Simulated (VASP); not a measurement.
# Yb in VASP: further runs

Aim: see how the results for Yb move with the level of theory and the settings. Levels: PBE, PBEsol. Tasks: single point.

Program: VASP 6.6.1. These are calculated values, not measurements. Logs are shortened: lines on timing, memory, paths and dates and some standing lists are left out, and cuts for length are marked.

## Step 1: The cell of the first run

It takes space group I4/mmm (No. 139, tetragonal). Conventional cell: a = 3.841 Å, b = 3.841 Å, c = 5.486 Å, α = 90.00°, β = 90.00°, γ = 90.00°. Yb (site symmetry 4/mmm) has 12 Yb at 3.84 to 3.86 Å within 5.0 Å.

## Step 2: Single point, PBE, collinear spin, ferromagnetic start

INCAR reads:

```
PREC = Accurate
ENCUT = 520
EDIFF = 1E-6
ISMEAR = -1
SIGMA = 0.05
LREAL = F
LASPH = T
NELM = 150
ALGO = Normal
ISIF = 2
LWAVE = F
LCHARG = F
ISPIN = 2
MAGMOM = 1
LORBIT = 11
LMAXMIX = 6
GGA = PE
NBANDS = 22
```

KPOINTS reads:

```
Automatic mesh
0
Gamma
  7 7 7
```

POSCAR reads:

```
Yb
1.0
    0.0000000000      2.7156690000      2.7431000000
    2.7156690000      0.0000000000      2.7431000000
    2.7156690000      2.7156690000      0.0000000000
Yb
1
Direct
    0.0000000000      0.0000000000      0.0000000000
```

Potentials or basis: VASP PAW PBE potentials, release 64 (Yb).

Command:

```console
$ cat potpaw_PBE.64/Yb/POTCAR > POTCAR
$ mpirun -np 1 vasp_std > vasp.out
```

OUTCAR:

```text
PREC = Accurate
   ENCUT = 520
   EDIFF = 1E-6
   ISMEAR = -1
   LREAL = F
   LASPH = T
   NELM = 150
   ISIF = 2
   ISPIN = 2
   LORBIT = 11
   GGA = PE

 ion  position               nearest neighbor table
   1  0.000  0.000  0.000-

  LATTYP: Found a body centered tetragonal cell.
 ALAT       =     3.8405359307
 C/A-ratio  =     1.4284985479

  Lattice vectors:

 A1 = (  -2.7156690000,   0.0000000000,   2.7431000000)
 A2 = (   2.7156690000,   0.0000000000,   2.7431000000)
 A3 = (   0.0000000000,   2.7156690000,  -2.7431000000)

Analysis of symmetry for initial positions (statically):
=====================================================================
 Subroutine PRICEL returns:
 Original cell was already a primitive cell.

 Routine SETGRP: Setting up the symmetry group for a
 body centered tetragonal supercell.

 Subroutine GETGRP returns: Found 16 space group operations
 (whereof 16 operations were pure point group operations)
 out of a pool of 16 trial point group operations.

The static configuration has the point symmetry D_4h.

Analysis of symmetry for dynamics (positions and initial velocities):
=====================================================================
 Subroutine PRICEL returns:
 Original cell was already a primitive cell.

 Routine SETGRP: Setting up the symmetry group for a
 body centered tetragonal supercell.

 Subroutine GETGRP returns: Found 16 space group operations
 (whereof 16 operations were pure point group operations)
 out of a pool of 16 trial point group operations.

The dynamic configuration has the point symmetry D_4h.

Analysis of structural, dynamic, and magnetic symmetry:
=====================================================================
 Subroutine PRICEL returns:
 Original cell was already a primitive cell.

 Routine SETGRP: Setting up the symmetry group for a
 body centered tetragonal supercell.

 Subroutine GETGRP returns: Found 16 space group operations
 (whereof 16 operations were pure point group operations)
 out of a pool of 16 trial point group operations.

The overall configuration has the point symmetry D_4h.

 Subroutine INISYM returns: Found 16 space group operations
 (whereof 16 operations are pure point group operations),
 and found     1 'primitive' translations

----------------------------------------------------------------------------------------

                                     Primitive cell

  volume of cell :      40.4599

  direct lattice vectors                    reciprocal lattice vectors
     0.000000000  2.715669000  2.743100000    -0.184116695  0.184116695  0.182275528
     2.715669000  0.000000000  2.743100000     0.184116695 -0.184116695  0.182275528
     2.715669000  2.715669000  0.000000000     0.184116695  0.184116695 -0.182275528

  length of vectors
     3.859981312  3.859981312  3.840535931     0.317840027  0.317840027  0.317840027

  position of ions in fractional coordinates (direct lattice)
     0.000000000  0.000000000  0.000000000

  ion indices of the primitive-cell ions
   primitive index   ion index
                 1           1

----------------------------------------------------------------------------------------

 KPOINTS: Automatic mesh

Automatic generation of k-mesh.
 Grid dimensions read from file:
 generate k-points for:    7    7    7

 Generating k-lattice:

  Cartesian coordinates                     Fractional coordinates (reciprocal lattice)
    -0.026302385  0.026302385  0.026039361     0.142857143  0.000000000  0.000000000
     0.026302385 -0.026302385  0.026039361     0.000000000  0.142857143  0.000000000
     0.026302385  0.026302385 -0.026039361     0.000000000  0.000000000  0.142857143

  Length of vectors
     0.045405718  0.045405718  0.045405718

  Shift w.r.t. Gamma in fractional coordinates (k-lattice)
     0.000000000  0.000000000  0.000000000

 Subroutine IBZKPT returns following result:
 ===========================================

 Found     40 irreducible k-points:

 Following reciprocal coordinates:
            Coordinates               Weight
  0.000000  0.000000  0.000000      1.000000
  0.142857  0.000000  0.000000      8.000000
  0.285714  0.000000  0.000000      8.000000
  0.428571 -0.000000  0.000000      8.000000
  0.142857  0.142857  0.000000      2.000000
  0.285714  0.142857  0.000000      8.000000
[... 16 lines left out ...]
  0.428571  0.285714  0.142857      8.000000
 -0.428571  0.285714  0.142857     16.000000
 [... further k-points ...]
   k-points           NKPTS =     40   k-points in BZ     NKDIM =     40   number of bands    NBANDS=     22
   number of dos      NEDOS =    301   number of ions     NIONS =      1
   total plane-waves  NPLWV =  27000
   dimension x,y,z NGX =    30 NGY =   30 NGZ =   30
   dimension x,y,z NGXF=    60 NGYF=   60 NGZF=   60
   ions per type =               1
   NGX,Y,Z   is equivalent  to a cutoff of  12.92, 12.92, 12.99 a.u.
   NGXF,Y,Z  is equivalent  to a cutoff of  25.84, 25.84, 25.97 a.u.
 SYSTEM =  unknown system
   PREC   = accura    normal or accurate (medium, high low for compatibility)
   ISTART =      0    job   : 0-new  1-cont  2-samecut
   ICHARG =      2    charge: 1-file 2-atom 10-const
   ISPIN  =      2    spin polarized calculation?
   LNONCOLLINEAR =      F non collinear calculations
   LSORBIT =      F    spin-orbit coupling
   LASPH  =      T    aspherical Exc in radial PAW
   ENCUT  =  520.0 eV  38.22 Ry    6.18 a.u.   7.18  7.18  7.14*2*pi/ulx,y,z
   NELM   =    150;   NELMIN=  2; NELMDL= -5     # of ELM steps
   EDIFF  = 0.1E-05   stopping-criterion for ELM
   LREAL  =      F    real-space projection
   EDIFFG = 0.1E-04   stopping-criterion for IOM
   NSW    =      0    number of steps for IOM
   IBRION =     -1    ionic relax: 0-MD 1-quasi-New 2-CG
   NFREE  =      0    steps in history (QN), initial steepest desc. (CG)
   ISIF   =      2    stress and relaxation
   ISYM   =      2    0-nonsym 1-usesym 2-fastsym
   POTIM  = 0.5000    time-step for ionic-motion
   TEBEG  =    0.0;   TEEND  =   0.0 temperature during run
   PSTRESS=    0.0 pullay stress
   NELECT =      24.0000    total number of electrons
   NUPDOWN=      -1.0000    fix difference up-down
   EMIN   =  10.00;   EMAX   =-10.00  energy-range for DOS
   EFERMI =   0.00;   METHOD = LEGACY
   ISMEAR =    -1;   SIGMA  =   0.05  broadening in eV -4-tet -1-fermi 0-gaus
   EFERMI_NEDOS =   21; number of points for ismear=-14 and -15
   IALGO  =     38    algorithm
   IMIX   =      4    mixing-type and parameters
     AMIX     =   0.40;   BMIX     =  1.00
     AMIX_MAG =   1.60;   BMIX_MAG =  1.00
  volume/ion in A,a.u.               =      40.46       273.04
  Fermi-wavevector in a.u.,A,eV,Ry     =   1.375530  2.599375 25.743358  1.892083
  Thomas-Fermi vector in A             =   2.500858
   LORBIT       =     11    0 simple, 1 ext, 2 COOP (PROOUT), +10 PAW based schemes
   GGA     = PE    functional components
   LHFCALC =     F    Hartree Fock is set to
   AEXX    =    0.0000 exact exchange contribution
   IVDW    =     0    specifies the selected vdW correction
   LEPSILON=     F    determine dielectric tensor
   LRPA    =     F    only Hartree local field effects (RPA)
 spin polarized calculation
  energy-cutoff  :      520.00
  volume of cell :       40.46
 maximum number of plane-waves:      1102
 NGX is ok and might be reduce to    30

 number of electron      23.9999988 magnetization      -0.0002572

 number of electron      23.9999988 magnetization       0.0002107

 Free energy of the ion-electron system (eV)
  ---------------------------------------------------
  ext. energy  EPLUGINS =         0.00000000
  ---------------------------------------------------
  free energy    TOTEN  =        -3.53432973 eV

  energy without entropy =       -3.51583012  energy(sigma->0) =       -3.52507992

 E-fermi :   1.2441     XC(G=0):  -8.9380

 val. band max:        1.2360858177   @ k =  -0.4286   0.0000   0.2857
 cond. band min:       1.2454468489   @ k =  -0.2857   0.4286   0.1429
 fundamental gap:      0.0093610312
 Fermi energy:         1.2441261817

 spin component 1

 k-point     1 :       0.0000    0.0000    0.0000
  band No.  band energies     occupation
      1     -50.5913      1.00000
      2     -22.8452      1.00000
      3     -22.8448      1.00000
      4     -22.8448      1.00000
      5      -3.6811      1.00000
      6       0.8011      0.99986
[... 14 lines left out ...]
     21      12.6983      0.00000
     22      14.4041      0.00000

 k-point     2 :       0.1429    0.0000    0.0000
  band No.  band energies     occupation
      1     -50.5895      1.00000
      2     -22.8883      1.00000
      3     -22.8514      1.00000
      4     -22.8505      1.00000
      5      -3.2669      1.00000
      6       0.8060      0.99984
[... 14 lines left out ...]
     21      13.5023      0.00000
     22      15.5338      0.00000

 k-point     3 :       0.2857    0.0000    0.0000
  band No.  band energies     occupation
      1     -50.5856      1.00000
      2     -22.9841      1.00000
      3     -22.8654      1.00000
      4     -22.8632      1.00000
      5      -2.1481      1.00000
      6       0.8204      0.99979
[... 14 lines left out ...]
     21      14.3170      0.00000
     22      14.7104      0.00000
[... 476 lines left out ...]
 k-point    23 :       0.4286    0.2857    0.1429
  band No.  band energies     occupation
      1     -50.5830      1.00000
      2     -22.9960      1.00000
      3     -22.9159      1.00000
      4     -22.8835      1.00000
      5      -1.2255      1.00000
      6       0.8423      0.99968
[... 14 lines left out ...]
     21      14.1283      0.00000
     22      14.2173      0.00000

 k-point    24 :      -0.4286    0.2857    0.1429
  band No.  band energies     occupation
      1     -50.5806      1.00000
      2     -23.0258      1.00000
      3     -22.9441      1.00000
      4     -22.8981      1.00000
      5       0.1176      1.00000
      6       0.8369      0.99971
[... 14 lines left out ...]
     21      13.1031      0.00000
     22      16.3278      0.00000

 [... further k-points ...]

 spin component 2

 k-point     1 :       0.0000    0.0000    0.0000
  band No.  band energies     occupation
      1     -50.5915      1.00000
      2     -22.8453      1.00000
      3     -22.8449      1.00000
      4     -22.8449      1.00000
      5      -3.6800      1.00000
      6       0.8002      0.99986
[... 14 lines left out ...]
     21      12.6994      0.00000
     22      14.4059      0.00000

 k-point     2 :       0.1429    0.0000    0.0000
  band No.  band energies     occupation
      1     -50.5898      1.00000
      2     -22.8884      1.00000
      3     -22.8515      1.00000
      4     -22.8506      1.00000
      5      -3.2658      1.00000
      6       0.8052      0.99985
[... 14 lines left out ...]
     21      13.5033      0.00000
     22      15.5350      0.00000

 k-point     3 :       0.2857    0.0000    0.0000
  band No.  band energies     occupation
      1     -50.5859      1.00000
      2     -22.9842      1.00000
      3     -22.8655      1.00000
      4     -22.8632      1.00000
      5      -2.1470      1.00000
      6       0.8195      0.99979
[... 14 lines left out ...]
     21      14.3177      0.00000
     22      14.7118      0.00000
[... 476 lines left out ...]
 k-point    23 :       0.4286    0.2857    0.1429
  band No.  band energies     occupation
      1     -50.5832      1.00000
      2     -22.9961      1.00000
      3     -22.9160      1.00000
      4     -22.8836      1.00000
      5      -1.2244      1.00000
      6       0.8415      0.99968
[... 14 lines left out ...]
     21      14.1290      0.00000
     22      14.2186      0.00000

 k-point    24 :      -0.4286    0.2857    0.1429
  band No.  band energies     occupation
      1     -50.5808      1.00000
      2     -23.0259      1.00000
      3     -22.9442      1.00000
      4     -22.8982      1.00000
      5       0.1186      1.00000
      6       0.8362      0.99971
[... 14 lines left out ...]
     21      13.1041      0.00000
     22      16.3290      0.00000

 [... further k-points ...]
[... 5 lines left out ...]
  --------------------------------------------------------------------------------------
  -------------------------------------------------------------------------------------
  Total       -0.6811868     -0.6811868     -0.6907491      0.0000000     -0.0000000     -0.0000000
  in kB      -26.9743805    -26.9743805    -27.3530420      0.0000000     -0.0000000     -0.0000000
  external PRESSURE =     -27.1006010 kB  Pullay stress =       0.0000000 kB

 VOLUME and BASIS-vectors are now :
 -----------------------------------------------------------------------------
  energy-cutoff  :      520.00
  volume of cell :       40.46
      direct lattice vectors                 reciprocal lattice vectors
     0.000000000  2.715669000  2.743100000    -0.184116695  0.184116695  0.182275528
     2.715669000  0.000000000  2.743100000     0.184116695 -0.184116695  0.182275528
     2.715669000  2.715669000  0.000000000     0.184116695  0.184116695 -0.182275528

 POSITION                                       TOTAL-FORCE (eV/Angst)
 -----------------------------------------------------------------------------------
      0.00000      0.00000      0.00000        -0.000000     -0.000000      0.000000
 -----------------------------------------------------------------------------------
    total drift:                               -0.000000     -0.000000      0.000000

  FREE ENERGIE OF THE ION-ELECTRON SYSTEM (eV)
  ---------------------------------------------------
  free  energy   TOTEN  =        -3.5343297335 eV

  energy  without entropy=       -3.5158301159  energy(sigma->0) =       -3.52507992

 total charge

# of ion       s       p       d       f       tot
--------------------------------------------------
    1        2.213   5.981   0.216  13.645  22.055

 magnetization (x)

# of ion       s       p       d       f       tot
--------------------------------------------------
    1       -0.000   0.000   0.000  -0.000  -0.000
```

It took 8.1 min on 1 thread of Intel Xeon 6975P-C (Granite Rapids), shared host; peak memory 0.24 GiB.

What came out:

```
Free energy                                           : -3.5343 eV
Pressure                                              : -2.7 GPa
Band gap on the k mesh                                : zero (filled and empty bands overlap)
Net moment                                            : 0.00 μB per cell
Valence electrons inside the program's atomic spheres : Yb 22.05
```

Levels at points of the mesh, in eV from the Fermi level:
Spin up:
| k point | band 8 | band 9 | band 10 | band 11 | band 12 | band 13 | band 14 | band 15 | band 16 | band 17 |
| --- | --- | --- | --- | --- | --- | --- | --- | --- | --- | --- |
| (0.00, 0.00, 0.00) | -0.37 | -0.37 | -0.29 | -0.29 | -0.29 | 2.68 | 2.75 | 2.75 | 4.55 | 4.66 |
Spin down:
| k point | band 10 | band 11 | band 12 | band 13 | band 14 | band 15 |
| --- | --- | --- | --- | --- | --- | --- |
| (0.00, 0.00, 0.00) | -0.29 | -0.29 | -0.29 | 2.68 | 2.75 | 2.75 |

Caveat: spin-orbit coupling is left out, which moves the levels of the heavy elements.

## Step 3: Single point, PBEsol, collinear spin, ferromagnetic start (42.11 Å³/atom)

This run uses another cell than the first one, of 42.11 Å³/atom.

INCAR reads:

```
  ALGO = All
  EDIFF = 1E-6
  ENCUT = 690
  GGA = PS
  GGA_COMPAT = F
  ISEARCH = 1
  ISIF = 2
  ISMEAR = -1
  ISPIN = 2
  KPAR = 4
  LASPH = T
  LCHARG = F
  LMAXMIX = 6
  LORBIT = 11
  LREAL = F
  LWAVE = F
  MAGMOM = 1
  NBANDS = 22
  NELM = 300
  PREC = Accurate
  SIGMA = 0.05
```

KPOINTS reads:

```
k-points
0
Gamma
  8 8 8
```

POSCAR reads:

```
Yb
1.0
    0.0000000000      2.7612667546      2.7612667546
    2.7612667546      0.0000000000      2.7612667546
    2.7612667546      2.7612667546      0.0000000000
Yb
1
Direct
    0.0000000000      0.0000000000      0.0000000000
```

Potentials or basis: VASP PAW PBE potentials, release 64 (Yb).

Command:

```console
$ cat potpaw_PBE.64/Yb/POTCAR > POTCAR
$ mpirun -np 4 vasp_std > vasp.out
```

Wall time 2.4 min (4 MPI ranks of Intel Xeon Platinum 8488C (Sapphire Rapids), shared host); peak memory 0.34 GiB.

Results (log left out):

```
Free energy                                           : -3.7950 eV
Pressure                                              : -3.7 GPa
Band gap on the k mesh                                : zero (filled and empty bands overlap)
Net moment                                            : 0.00 μB per cell
Valence electrons inside the program's atomic spheres : Yb 22.04
```

Levels at points of the mesh, in eV from the Fermi level:
Spin up:
```
           k point  band 9  band 10  band 11  band 12  band 13  band 14  band 15  band 16
(0.00, 0.00, 0.00)   -0.35    -0.28    -0.28    -0.28     2.68     2.68     2.68     4.48
(0.50, 0.00, 0.00)   -0.36    -0.29    -0.29    -0.28     0.11     2.50     2.50     5.79
(0.50, 0.50, 0.00)   -0.35    -0.32    -0.30    -0.30     0.29     1.32     5.80     6.08
```
Spin down:
```
           k point  band 10  band 11  band 12  band 13  band 14  band 15
(0.00, 0.00, 0.00)    -0.28    -0.28    -0.28     2.68     2.68     2.68
(0.50, 0.00, 0.00)    -0.29    -0.29    -0.28     0.11     2.50     2.50
(0.50, 0.50, 0.00)    -0.32    -0.30    -0.30     0.29     1.30     5.80
```

Caveat: the cell stands under tension; the PAW data sets were made with another functional, which shifts forces and pressure a little; spin-orbit coupling is left out, which moves the levels of the heavy elements. The state reached can hang on the start; a lower one may exist.

The gap in the log of VASP goes by the Fermi energy; the results here count the filled bands.